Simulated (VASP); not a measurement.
**SiO2: single point with PBE+D3(BJ)**

The system is SiO2.

```xyz
18
Lattice="0.0000 0.0000 5.3266 0.0000 -8.6299 0.0000 7.3085 4.3149 -2.6633" Properties=species:S:1:pos:R:3 pbc="T T T"
Si    7.2184    4.3561    1.3343
Si    2.2864   -4.3685    1.3641
Si    4.9399    0.0903   -1.3149
Si   -0.0136   -0.0995    1.3509
Si    2.4477   -4.4786    4.0592
Si    5.0182    0.0171    1.3334
O     1.6797   -5.0868    2.7492
O     4.1693   -0.6638   -0.1698
O     6.2487    3.8087    2.6466
O     0.5151   -0.8512    2.6871
O     3.1271   -5.0954    0.0186
O     6.0702   -0.4350    2.9802
O     1.7043   -3.4312   -0.4827
O     4.0566    0.5610    2.5340
O     6.7994   -3.4608    0.0637
O     0.5598   -7.9972    0.0427
O     3.2655   -3.6016    2.5852
O     5.7059    0.6590    0.0842
```

This cell differs from its parent crystal: dynamics (nvt nose hoover) at 2600 K, volume x 1.1, from the last frame before.

| Quantity | Value |
| --- | --- |
| Program | VASP 6.6.1 |
| Task | single point |
| Functional | PBE |
| Dispersion | D3(BJ) |
| Potentials or basis | VASP PAW PBE potentials, release 64 (Si, O) |
| Cutoff | 520 eV |
| k mesh | 2 × 2 × 2, shifted |
| Occupations | fermi-dirac, width 0.2241 eV |
| Spin | no spin polarisation |
| Dipole correction | no |
| Further INCAR settings | LREAL = Auto; ALGO = Normal; EDIFF = 1e-06; NBANDS = 63; ISYM = -1 |

```json
{
 "Pressure": "0.5 GPa",
 "Largest force": "9.321 eV/Å",
 "Band gap on the k mesh": "2.06 eV",
 "Dispersion energy per atom": "-0.087 eV"
}
```

Forces in eV/Å, atoms in the order of the input:
```
Si  -0.831 -1.930  1.797
Si   2.726  1.701  0.215
Si   0.774 -0.080 -1.574
Si  -2.821  1.149  0.192
Si   2.069  1.090 -6.434
Si  -0.722 -1.683  1.387
O   -3.259 -3.703 -1.579
O   -4.639 -4.030  2.746
O   -3.823 -4.276  0.463
O    3.861 -6.546  0.240
O    1.794 -3.287  3.087
O    0.848 -0.823 -2.844
O   -3.968  4.050  5.400
O   -1.581  1.037  1.182
O   -4.310  6.686 -2.497
O    7.997  4.783 -0.187
O    0.540  0.332 -0.725
O    5.344  5.529 -0.869
```

Stress tensor (GPa, compression positive):
```
 12.85   1.64  -3.34
  1.64  13.90   0.25
 -3.34   0.25 -25.33
```

Levels at points of the mesh, in eV from the valence-band top:
```csv
k point,band 44,band 45,band 46,band 47,band 48,band 49,band 50,band 51,band 52,band 53
"(0.25, 0.25, 0.25)",-0.86,-0.46,-0.40,-0.20,-0.01,2.16,2.62,3.31,4.72,5.24
```

It took 78 s on 1 thread of Intel(R) Xeon(R) 6975P-C (Granite Rapids) (shared host), peak memory 0.4 GiB.

Caveat: the stress differs along the axes, from -25 to 14 GPa; the atoms stand as in a frame of molecular dynamics; a shifted mesh leaves out Γ, where band edges can lie; forces of over 1 eV/Å act on the atoms, so gaps and moduli don't describe the material at rest. A k mesh can miss the band edges.
